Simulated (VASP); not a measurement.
GdO: single point with HSE06

GdO:

```
Gd O
1.0
     3.31613    0.00000    0.00000
    -1.65807    2.87185    0.00000
     0.00000    0.00000    3.20707
Gd O
1 1
Cartesian
  0.0000 0.0000 0.0000
  1.6581 0.9573 1.6035
```

```
Program                            : VASP 6.6.1
Task                               : single point
Functional                         : HSE06
Potentials or basis                : VASP PAW PBE potentials, release 64 (Gd, O)
Cutoff                             : 520 eV
k mesh                             : 5 × 5 × 5
Occupations                        : fermi-dirac, width 0.05 eV
Spin                               : collinear spin, ferromagnetic start
Starting moments                   : [7.0, 0.0] μB
Dipole correction                  : no
Grid for exact exchange (PRECFOCK) : Normal
Further INCAR settings             : ALGO = Normal; EDIFF = 1e-07; NBANDS = 23
Share of exact exchange            : 0.25
Screening parameter                : 0.2079 1/Å
```

| Property | Result |
| --- | --- |
| Pressure | 0.1 GPa |
| Band gap on the k mesh | zero (filled and empty bands overlap) |
| Net moment | 7.98 μB per cell |
| Site moments | Gd +7.26; O -0.04 μB |
| Valence electrons inside the program's atomic spheres | Gd 15.26; O 5.01 |

Stress tensor (GPa, compression positive):
```
0.10 0.00 0.00
0.00 0.10 0.00
0.00 0.00 0.19
```

Levels at points of the mesh, in eV from the Fermi level:
Spin up:
```csv
k point,band 13,band 14,band 15,band 16,band 17,band 18,band 19,band 20
"(0.00, 0.00, 0.00)",-5.92,-5.92,-5.08,-3.47,-0.18,3.09,3.09,6.08
```
Spin down:
```tsv
k point	band 5	band 6	band 7	band 8	band 9	band 10	band 11	band 12
(0.00, 0.00, 0.00)	-21.86	-5.90	-5.90	-5.27	-0.42	0.97	3.43	3.43
```

Run time: 54 min on 2 MPI ranks on Intel(R) Xeon(R) Platinum 8375C CPU @ 2.90GHz (Ice Lake) (shared host), peak memory 0.28 GiB a rank.

Caveat: the k points lie up to 0.44 Å⁻¹ apart, too coarse for converged energies and pressures of a metal; the PAW data sets were made with another functional, which shifts forces and pressure a little; spin-orbit coupling is left out, which moves the levels of the heavy elements; a cell with one magnetic atom can't hold antiferromagnetic order, which such compounds often take. The state reached can hang on the start; a lower one may exist.
